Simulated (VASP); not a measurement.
# ZnCd3SO (P4/mmm) in VASP: notebook

The runs below take ZnCd3SO through single point, relaxation of cell and atoms, with PBE.

All numbers are computed with VASP 6.6.1; they aren't measurements. Logs are shortened: lines on timing, memory, paths and dates and some standing lists are left out, and cuts for length are marked.

## Step 1: The cell of the first run

The structure is tetragonal, space group P4/mmm (No. 123). The conventional cell has a = 5.358 Å, b = 5.358 Å, c = 4.843 Å, α = 90.00°, β = 90.00°, γ = 90.00°. Zn (site symmetry 4/mmm) has 6 Cd at 2.42 to 2.68 Å within 3.2 Å. Within 3.8 Å of Cd (site symmetry mmm) lie 2 Zn at 2.68 Å and 2 S at 2.68 Å and 8 Cd at 3.61 to 3.79 Å and 4 O at 3.61 Å. Within 3.2 Å of Cd (site symmetry 4/mmm) lie 2 Zn at 2.42 Å. Within 3.2 Å of S (site symmetry 4/mmm) lie 2 O at 2.42 Å and 4 Cd at 2.68 Å. Within 3.2 Å of O (site symmetry 4/mmm) lie 2 S at 2.42 Å.

The cell was generated, and may not be a known phase.

## Step 2: Single point, PBE

Input file INCAR:

```
ALGO     = Normal         # electronic algorithm
EDIFF    = 1E-7           # SCF threshold, eV
ENCUT    = 520            # plane-wave cutoff, eV
GGA      = PE             # functional
ISIF     = 2              # what is computed and relaxed
ISMEAR   = 0              # smearing method
LASPH    = True           # aspherical terms in the spheres
LCHARG   = True           # write CHGCAR
LELF     = True           # ELF
LREAL    = False          # projectors in reciprocal space
LVHAR    = True         
LWAVE    = False          # write WAVECAR
NBANDS   = 39             # bands
NELM     = 100            # most SCF steps
PREC     = Accurate       # precision mode
SIGMA    = 0.1            # smearing width, eV
```

Input file KPOINTS:

```
k-points
0
Gamma
  4 4 4
```

Input file POSCAR:

```
ZnCd3SO
1.0
    5.3580607348      0.0000000000      0.0000000000
    0.0000000000      5.3580607348      0.0000000000
    0.0000000000      0.0000000000      4.8432368593
Zn Cd S O
1 3 1 1
Direct
    0.0000000000      0.0000000000      0.5000000000
    0.0000000000      0.5000000000      0.5000000000
    0.5000000000      0.0000000000      0.5000000000
    0.0000000000      0.0000000000      0.0000000000
    0.5000000000      0.5000000000      0.5000000000
    0.5000000000      0.5000000000      0.0000000000
```

Potentials or basis: VASP PAW PBE potentials, release 64 (Zn, Cd, S, O).

Launch:

```console
> cat potpaw_PBE.64/Zn/POTCAR potpaw_PBE.64/Cd/POTCAR potpaw_PBE.64/S/POTCAR potpaw_PBE.64/O/POTCAR > POTCAR
> mpirun -np 1 vasp_std > vasp.out
```

OUTCAR:

```text
EDIFF = 1E-7
   ENCUT = 520
   GGA = PE
   ISIF = 2
   ISMEAR = 0
   LASPH = True
   LREAL = False
   NELM = 100
   PREC = Accurate

 ion  position               nearest neighbor table
   1  0.000  0.000  0.500-   4 2.42   4 2.42   2 2.68   3 2.68   2 2.68   3 2.68
   2  0.000  0.500  0.500-   1 2.68   5 2.68   1 2.68   5 2.68   4 3.61   4 3.61   4 3.61   4 3.61

   3  0.500  0.000  0.500-   1 2.68   5 2.68   5 2.68   1 2.68   4 3.61   4 3.61   4 3.61   4 3.61

   4  0.000  0.000  0.000-   1 2.42   1 2.42   3 3.61   2 3.61   2 3.61   3 3.61   2 3.61   2 3.61
                             3 3.61   3 3.61
   5  0.500  0.500  0.500-   2 2.68   3 2.68   3 2.68   2 2.68
   6  0.500  0.500  0.000-

  LATTYP: Found a simple tetragonal cell.
 ALAT       =     5.3580607348
 C/A-ratio  =     0.9039160060

  Lattice vectors:

 A1 = (   5.3580607348,   0.0000000000,   0.0000000000)
 A2 = (   0.0000000000,   5.3580607348,   0.0000000000)
 A3 = (   0.0000000000,   0.0000000000,   4.8432368593)

Analysis of symmetry for initial positions (statically):
=====================================================================
 Subroutine PRICEL returns:
 Original cell was already a primitive cell.

 Routine SETGRP: Setting up the symmetry group for a
 simple tetragonal supercell.

 Subroutine GETGRP returns: Found 16 space group operations
 (whereof 16 operations were pure point group operations)
 out of a pool of 16 trial point group operations.

The static configuration has the point symmetry D_4h.

Analysis of symmetry for dynamics (positions and initial velocities):
=====================================================================
 Subroutine PRICEL returns:
 Original cell was already a primitive cell.

 Routine SETGRP: Setting up the symmetry group for a
 simple tetragonal supercell.

 Subroutine GETGRP returns: Found 16 space group operations
 (whereof 16 operations were pure point group operations)
 out of a pool of 16 trial point group operations.

The dynamic configuration has the point symmetry D_4h.

 Subroutine INISYM returns: Found 16 space group operations
 (whereof 16 operations are pure point group operations),
 and found     1 'primitive' translations

----------------------------------------------------------------------------------------

                                     Primitive cell

[... 91 lines left out ...]
   EDIFF  = 0.1E-06   stopping-criterion for ELM
   LREAL  =      F    real-space projection
   EDIFFG = 0.1E-05   stopping-criterion for IOM
   NSW    =      0    number of steps for IOM
   IBRION =     -1    ionic relax: 0-MD 1-quasi-New 2-CG
   NFREE  =      0    steps in history (QN), initial steepest desc. (CG)
   ISIF   =      2    stress and relaxation
   ISYM   =      2    0-nonsym 1-usesym 2-fastsym
   POTIM  = 0.5000    time-step for ionic-motion
   TEBEG  =    0.0;   TEEND  =   0.0 temperature during run
   PSTRESS=    0.0 pullay stress
   NELECT =      60.0000    total number of electrons
   NUPDOWN=      -1.0000    fix difference up-down
   EMIN   =  10.00;   EMAX   =-10.00  energy-range for DOS
   EFERMI =   0.00;   METHOD = LEGACY
   ISMEAR =     0;   SIGMA  =   0.10  broadening in eV -4-tet -1-fermi 0-gaus
   EFERMI_NEDOS =   21; number of points for ismear=-14 and -15
   IALGO  =     38    algorithm
   IMIX   =      4    mixing-type and parameters
     AMIX     =   0.40;   BMIX     =  1.00
     AMIX_MAG =   1.60;   BMIX_MAG =  1.00
  volume/ion in A,a.u.               =      23.17       156.39
  Fermi-wavevector in a.u.,A,eV,Ry     =   1.237110  2.337799 20.822910  1.530441
  Thomas-Fermi vector in A             =   2.371691
   LORBIT       =      0    0 simple, 1 ext, 2 COOP (PROOUT), +10 PAW based schemes
   GGA     = PE    functional components
   LHFCALC =     F    Hartree Fock is set to
   AEXX    =    0.0000 exact exchange contribution
   IVDW    =     0    specifies the selected vdW correction
   LEPSILON=     F    determine dielectric tensor
   LRPA    =     F    only Hartree local field effects (RPA)
 non-spin polarized calculation
 Gauss-broadening in eV      SIGMA  =   0.10
  energy-cutoff  :      520.00
  volume of cell :      139.04
 maximum number of plane-waves:      3768
 NGX is ok and might be reduce to    40

 number of electron      60.0000003 magnetization

 Free energy of the ion-electron system (eV)
  ---------------------------------------------------
  ext. energy  EPLUGINS =         0.00000000
  ---------------------------------------------------
  free energy    TOTEN  =       -10.06149023 eV

  energy without entropy =      -10.03716807  energy(sigma->0) =      -10.04932915

 E-fermi :   1.0449     XC(G=0):  -9.4071

 val. band max:        1.0411590783   @ k =   0.5000   0.0000   0.2500
 cond. band min:       1.0597030668   @ k =   0.2500   0.0000   0.0000
 fundamental gap:      0.0185439885
 Fermi energy:         1.0448561110

 k-point     1 :       0.0000    0.0000    0.0000
  band No.  band energies     occupation
      1     -14.4953      2.00000
      2     -11.3868      2.00000
      3      -8.8125      2.00000
      4      -8.0869      2.00000
      5      -8.0769      2.00000
      6      -8.0769      2.00000
[... 745 lines left out ...]
     38       8.3117      0.00000
     39       9.1198      0.00000

------------------------ aborting loop because EDIFF is reached ----------------------------------------

  FORCE on cell =-STRESS in cart. coord.  units (eV):
  Direction    XX          YY          ZZ          XY          YZ          ZX
  --------------------------------------------------------------------------------------
  -------------------------------------------------------------------------------------
  Total        0.2641428      0.2641428      0.3190062      0.0000000      0.0000000      0.0000000
  in kB        3.0436763      3.0436763      3.6758586      0.0000000      0.0000000      0.0000000
  external PRESSURE =       3.2544037 kB  Pullay stress =       0.0000000 kB

 VOLUME and BASIS-vectors are now :
 -----------------------------------------------------------------------------
  energy-cutoff  :      520.00
  volume of cell :      139.04
      direct lattice vectors                 reciprocal lattice vectors
     5.358060735  0.000000000  0.000000000     0.186634689  0.000000000  0.000000000
     0.000000000  5.358060735  0.000000000     0.000000000  0.186634689  0.000000000
     0.000000000  0.000000000  4.843236859     0.000000000  0.000000000  0.206473486

 POSITION                                       TOTAL-FORCE (eV/Angst)
 -----------------------------------------------------------------------------------
      0.00000      0.00000      2.42162         0.000000      0.000000      0.000000
      0.00000      2.67903      2.42162         0.000000      0.000000      0.000000
      2.67903      0.00000      2.42162         0.000000      0.000000      0.000000
      0.00000      0.00000      0.00000         0.000000      0.000000      0.000000
      2.67903      2.67903      2.42162         0.000000      0.000000      0.000000
      2.67903      2.67903      0.00000         0.000000      0.000000      0.000000
 -----------------------------------------------------------------------------------
    total drift:                                0.000000      0.000000     -0.000000

  FREE ENERGIE OF THE ION-ELECTRON SYSTEM (eV)
  ---------------------------------------------------
  free  energy   TOTEN  =       -10.0614902345 eV

  energy  without entropy=      -10.0371680699  energy(sigma->0) =      -10.04932915
```

OSZICAR:

```text
N       E                     dE             d eps       ncg     rms          rms(c)
DAV:   1     0.519656337578E+03    0.51966E+03   -0.29756E+04  1404   0.160E+03
DAV:   2     0.346208097735E+02   -0.48504E+03   -0.46276E+03  1432   0.417E+02
[... 12 lines left out ...]
DAV:  15    -0.100614850359E+02   -0.79371E-04   -0.13666E-04  1509   0.695E-02    0.168E-02
DAV:  16    -0.100614890152E+02   -0.39793E-05   -0.22946E-05  1598   0.328E-02    0.651E-03
DAV:  17    -0.100614952560E+02   -0.62408E-05   -0.10653E-05  1663   0.101E-02    0.245E-02
DAV:  18    -0.100614937102E+02    0.15458E-05   -0.10826E-06  1337   0.571E-03    0.196E-02
DAV:  19    -0.100614902019E+02    0.35083E-05   -0.36688E-06  1503   0.739E-03    0.486E-03
DAV:  20    -0.100614902345E+02   -0.32593E-07   -0.56247E-07  1300   0.311E-03
   1 F= -.10061490E+02 E0= -.10049329E+02  d E =-.243222E-01
```

stdout:

```text
POSCAR found type information on POSCAR ZnCdS O
 POSCAR found :  4 types and       6 ions
 scaLAPACK will be used
 LDA part: xc-table for (Slater+PW92), standard interpolation
 POSCAR, INCAR and KPOINTS ok, starting setup
 FFT: planning ... GRIDC
 FFT: planning ... GRID_SOFT
 FFT: planning ... GRID
 WAVECAR not read
 entering main loop
```

Run time: 46 s. Hardware: 1 thread of Intel Xeon 6975P-C (Granite Rapids), shared host; peak memory 0.28 GiB.

What came out:

| Property | Result |
| --- | --- |
| Free energy | -10.0615 eV |
| Pressure | 0.3 GPa |
| Band gap on the k mesh | zero (bands 30 and 31 overlap by 1.50 eV) |

## Step 3: Single point, PBE

This run uses another cell than the first one, of 24.23 Å³/atom.

Input file INCAR:

```
SYSTEM = ZnCd3SO
PREC = Accurate
ENCUT = 520
EDIFF = 1E-7
ISMEAR = 0
SIGMA = 0.1
LREAL = .False.
LASPH = .True.
NELM = 60
ALGO = Normal
ISIF = 2
LWAVE = .False.
LCHARG = .True.
GGA = PE
LELF = .True.
LVHAR = .True.
NBANDS = 39
```

Input file KPOINTS:

```
Automatic mesh
0
Gamma
  4 4 4
  0 0 0
```

Changes to POSCAR since step 2:

```diff
@@ -2,5 +2,5 @@
 1.0
-    5.3580607348      0.0000000000      0.0000000000
-    0.0000000000      5.3580607348      0.0000000000
-    0.0000000000      0.0000000000      4.8432368593
+    5.2482092100      0.0000000000      0.0000000000
+    0.0000000000      5.2482092100      0.0000000000
+    0.0000000000      0.0000000000      5.2792352700
 Zn Cd S O
```

Potentials or basis: VASP PAW PBE potentials, release 64 (Zn, Cd, S, O).

Launch:

```console
> cat potpaw_PBE.64/Zn/POTCAR potpaw_PBE.64/Cd/POTCAR potpaw_PBE.64/S/POTCAR potpaw_PBE.64/O/POTCAR > POTCAR
> mpirun -np 1 vasp_std > vasp.out
```

Wall time 45 s (1 thread of Intel Xeon 6975P-C (Granite Rapids), shared host); peak memory 0.3 GiB.

It converged, with:

| Quantity | Value |
| --- | --- |
| Free energy | -9.7389 eV |
| Pressure | -0.6 GPa |
| Band gap on the k mesh | zero (bands 30 and 31 overlap by 1.58 eV) |

Stress tensor (GPa, compression positive):
```
 2.45  0.00  0.00
 0.00  2.45  0.00
 0.00  0.00 -6.73
```

Levels at points of the mesh, in eV from the Fermi level:
| k point | band 27 | band 28 | band 29 | band 30 | band 31 | band 32 | band 33 | band 34 |
| --- | --- | --- | --- | --- | --- | --- | --- | --- |
| (0.00, 0.00, 0.00) | -0.55 | -0.30 | -0.30 | -0.12 | 0.68 | 0.72 | 0.72 | 1.49 |
| (0.50, 0.00, 0.00) | -2.21 | -0.49 | -0.24 | -0.06 | 0.09 | 1.40 | 1.84 | 3.25 |
| (0.50, 0.50, 0.00) | -0.36 | -0.36 | 0.87 | 1.16 | 1.16 | 1.21 | 1.50 | 3.45 |
| (0.00, 0.00, 0.50) | -1.45 | -0.88 | -0.54 | -0.54 | -0.36 | 1.31 | 1.31 | 3.35 |
| (0.50, 0.00, 0.50) | -1.76 | -1.72 | -0.89 | -0.46 | -0.23 | 0.54 | 1.63 | 3.50 |
| (0.50, 0.50, 0.50) | -1.41 | -1.04 | -1.04 | -0.90 | 1.69 | 1.69 | 2.02 | 2.02 |

Caveat: the stress differs along the axes, from -7 to 2 GPa.

## Step 4: Relaxation of cell and atoms, PBE

This run uses another cell than the first one, of 24.23 Å³/atom.

Input file INCAR:

```
SYSTEM = ZnCd3SO
ALGO = Normal
EDIFF = 1E-6
EDIFFG = -0.04
ENCUT = 600
GGA = PE
IBRION = 2
ISIF = 3
ISMEAR = 0
LASPH = .True.
LCHARG = .False.
LREAL = .False.
LWAVE = .False.
NELM = 100
NSW = 90
PREC = Accurate
SIGMA = 0.1
```

Input file KPOINTS:

```
k-points
0
Gamma
  4 4 4
  0 0 0
```

POSCAR is that of step 3.

Launch:

```console
> cat potpaw_PBE.64/Zn/POTCAR potpaw_PBE.64/Cd/POTCAR potpaw_PBE.64/S/POTCAR potpaw_PBE.64/O/POTCAR > POTCAR
> mpirun -np 1 vasp_std > vasp.out
```

It took 3.6 min on 1 thread of Intel Xeon 6975P-C (Granite Rapids), shared host; peak memory 0.34 GiB.

The run converged. Its results:

```
Free energy                           : -10.0649 eV
Relaxed volume                        : 23.33 Å³/atom
Relaxed cell                          : a = 5.373 Å, b = 5.373 Å, c = 4.849 Å, α = 90.00°, β = 90.00°, γ = 90.00°
Space group after relaxing (to 0.1 Å) : P4/mmm (No. 123)
Energy gained by relaxing             : 54.5 meV/atom
Ionic steps                           : 5
Pressure after relaxing               : 0.0 GPa
Band gap on the k mesh                : zero (bands 30 and 31 overlap by 1.48 eV)
```

Stress tensor (GPa, compression positive):
```
-0.07  0.00  0.00
 0.00 -0.07  0.00
 0.00  0.00  0.12
```

The path:
```
step  energy change (eV)  largest force (eV/Å)  pressure (GPa)  volume (Å³)
   1              0.0000                0.0000           -0.67       145.41
   2             -0.2770                0.0000           -0.85       143.06
   3             -0.3229                0.0000           -0.54       141.79
   4             -0.3245                0.0000           -0.44       141.50
   5             -0.3267                0.0000           -0.01       140.00
```

Final structure:
```xyz
6
Lattice="5.3731 0.0000 0.0000 0.0000 5.3731 0.0000 0.0000 0.0000 4.8493" Properties=species:S:1:pos:R:3 pbc="T T T"
Zn    0.0000    5.3731    2.4247
Cd    0.0000    2.6865    2.4247
Cd    2.6865    0.0000    2.4247
Cd    0.0000    0.0000    0.0000
S     2.6865    2.6865    2.4247
O     2.6865    2.6865    0.0000
```

Levels at points of the mesh, in eV from the Fermi level:
| k point | band 28 | band 29 | band 30 | band 31 | band 32 | band 33 |
| --- | --- | --- | --- | --- | --- | --- |
| (0.00, 0.00, 0.00) | -0.10 | -0.10 | 0.03 | 0.36 | 0.36 | 1.33 |
| (0.50, 0.00, 0.00) | -0.34 | -0.22 | -0.06 | 0.30 | 2.70 | 2.77 |
| (0.50, 0.50, 0.00) | -0.16 | 0.79 | 0.79 | 0.94 | 2.28 | 2.85 |
| (0.00, 0.00, 0.50) | -0.68 | -0.60 | -0.60 | -0.36 | 1.34 | 1.34 |
| (0.50, 0.00, 0.50) | -1.20 | -0.68 | -0.53 | -0.38 | 0.66 | 1.40 |
| (0.50, 0.50, 0.50) | -1.14 | -0.84 | -0.72 | 1.55 | 1.55 | 1.88 |

## Step 5: Single point, PBE

This run uses another cell than the first one, of 23.04 Å³/atom.

Input file INCAR:

```
SYSTEM = ZnCd3SO
  PREC = Accurate
  ENCUT = 520
  EDIFF = 1E-6
  ISMEAR = 0
  SIGMA = 0.1
  LREAL = .FALSE.
  LASPH = .TRUE.
  NELM = 60
  ALGO = Normal
  ISIF = 2
  LWAVE = .FALSE.
  LCHARG = .FALSE.
  GGA = PE
  NBANDS = 39
```

Input file KPOINTS:

```
Automatic mesh
0
G
  8 8 8
  0 0 0
```

Changes to POSCAR since step 4:

```diff
@@ -2,5 +2,5 @@
 1.0
-    5.2482092100      0.0000000000      0.0000000000
-    0.0000000000      5.2482092100      0.0000000000
-    0.0000000000      0.0000000000      5.2792352700
+    5.3669418143      0.0000000000      0.0000000000
+    0.0000000000      5.3669418143      0.0000000000
+    0.0000000000      0.0000000000      4.7995382735
 Zn Cd S O
```

Launch:

```console
> cat potpaw_PBE.64/Zn/POTCAR potpaw_PBE.64/Cd/POTCAR potpaw_PBE.64/S/POTCAR potpaw_PBE.64/O/POTCAR > POTCAR
> mpirun -np 1 vasp_std > vasp.out
```

Wall time 2.8 min (1 thread of Intel Xeon 6975P-C (Granite Rapids), shared host); peak memory 0.49 GiB.

The run converged. Its results:

| Property | Result |
| --- | --- |
| Free energy | -9.9524 eV |
| Pressure | 0.3 GPa |
| Band gap on the k mesh | zero (bands 30 and 31 overlap by 1.58 eV) |

Stress tensor (GPa, compression positive):
```
0.28 0.00 0.00
0.00 0.28 0.00
0.00 0.00 0.37
```

Levels at points of the mesh, in eV from the Fermi level:
```tsv
k point	band 26	band 27	band 28	band 29	band 30	band 31	band 32	band 33	band 34	band 35
(0.00, 0.00, 0.00)	-4.01	-0.73	-0.30	-0.30	0.14	0.36	0.36	1.47	2.64	3.49
(0.50, 0.00, 0.00)	-2.82	-2.48	-0.40	-0.31	-0.26	0.44	2.54	2.74	3.00	4.44
(0.50, 0.50, 0.00)	-4.16	-0.36	-0.36	0.69	0.69	1.11	2.54	2.67	3.95	4.05
(0.00, 0.00, 0.50)	-3.68	-1.16	-1.01	-0.83	-0.83	-0.34	1.40	1.40	2.94	3.62
(0.50, 0.00, 0.50)	-2.01	-1.91	-1.41	-1.01	-0.77	-0.59	0.74	1.36	3.20	3.83
(0.50, 0.50, 0.50)	-2.65	-1.33	-1.33	-1.08	-1.06	1.48	1.48	1.82	1.82	4.45
```

## Step 6: Overview

```tsv
task	cell	k mesh	cutoff (eV)	gap on the mesh (eV)	pressure (GPa)
single point	a = 5.358, b = 5.358, c = 4.843 Å, 6 atoms	4 × 4 × 4	520	none	0.3
single point	a = 5.248, b = 5.248, c = 5.279 Å, 6 atoms	4 × 4 × 4	520	none	-0.6
relaxation of cell and atoms	relaxed from a = 5.248, b = 5.248, c = 5.279 Å, 6 atoms	4 × 4 × 4	600	none	0.0
single point	a = 5.367, b = 5.367, c = 4.800 Å, 6 atoms	8 × 8 × 8	520	none	0.3
```

Alike in all rows: level PBE; potentials or basis VASP PAW PBE potentials, release 64 (Zn, Cd, S, O); no spin polarisation; smearing gaussian 0.1 eV.

Caveats: the stress differs along the axes, from -7 to 2 GPa (at least some runs).

Absolute energies hang on the potentials; compare differences alone.

The gap in the log of VASP goes by the Fermi energy; the results here count the filled bands.